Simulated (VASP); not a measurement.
## Mg3Co2C: single point with PBE

Crystal: Mg3Co2C.

```
Mg Co C
1.0
     3.60150    0.00000    0.00000
     0.00000    3.60150    0.00000
     0.00000    0.00000    9.84918
Mg Co C
3 2 1
Direct
  0.50000 0.50000 0.80636
  0.50000 0.50000 0.19364
  0.50000 0.50000 0.50000
  0.00000 0.50000 0.00000
  0.50000 0.00000 0.00000
  0.00000 0.00000 0.00000
```

The cell was generated, and may not be a known phase.

```
Program                : VASP 6.6.1
Task                   : single point
Functional             : PBE
Potentials or basis    : VASP PAW PBE potentials, release 64 (Mg, Co, C)
Cutoff                 : 520 eV
k mesh                 : 8 × 8 × 4
Occupations            : gaussian, width 0.1 eV
Spin                   : no spin polarisation
Dipole correction      : no
Further INCAR settings : ALGO = Fast; EDIFF = 1e-07; NBANDS = 23
```

- Pressure: -0.1 GPa
- Largest force: 0.026 eV/Å
- Band gap on the k mesh: zero (bands 14 and 15 overlap by 1.43 eV)

Forces in eV/Å, atoms in the order of the input:
```
Mg   0.000  0.000  0.026
Mg   0.000  0.000 -0.026
Mg   0.000  0.000  0.000
Co   0.000  0.000  0.000
Co   0.000  0.000  0.000
C    0.000  0.000  0.000
```

Stress tensor (GPa, compression positive):
```
 0.01  0.00  0.00
 0.00  0.01  0.00
 0.00  0.00 -0.21
```

Levels at points of the mesh, in eV from the Fermi level:
```csv
k point,band 11,band 12,band 13,band 14,band 15,band 16,band 17,band 18
"(0.00, 0.00, 0.00)",-1.22,-0.99,-0.38,-0.38,-0.18,0.39,1.41,3.31
"(0.50, 0.00, 0.00)",-1.00,-0.91,-0.63,-0.41,-0.28,0.40,1.85,2.52
"(0.50, 0.50, 0.00)",-0.45,-0.01,0.47,1.14,1.14,1.36,1.36,1.67
"(0.00, 0.00, 0.50)",-0.99,-0.94,-0.38,-0.38,-0.18,0.39,1.22,4.10
"(0.50, 0.00, 0.50)",-1.34,-0.91,-0.73,-0.60,0.30,1.12,1.40,1.56
"(0.50, 0.50, 0.50)",-0.45,-0.01,0.27,0.77,0.77,1.45,1.45,1.97
```

It took 4.5 min on 1 thread of Oxide Virtual Turin-like Processor, on a shared host, peak memory 0.29 GiB.

Caveat: the run has no spin polarisation. Spin polarisation is off, so any magnetic state and its effect on volume and gap are missing.
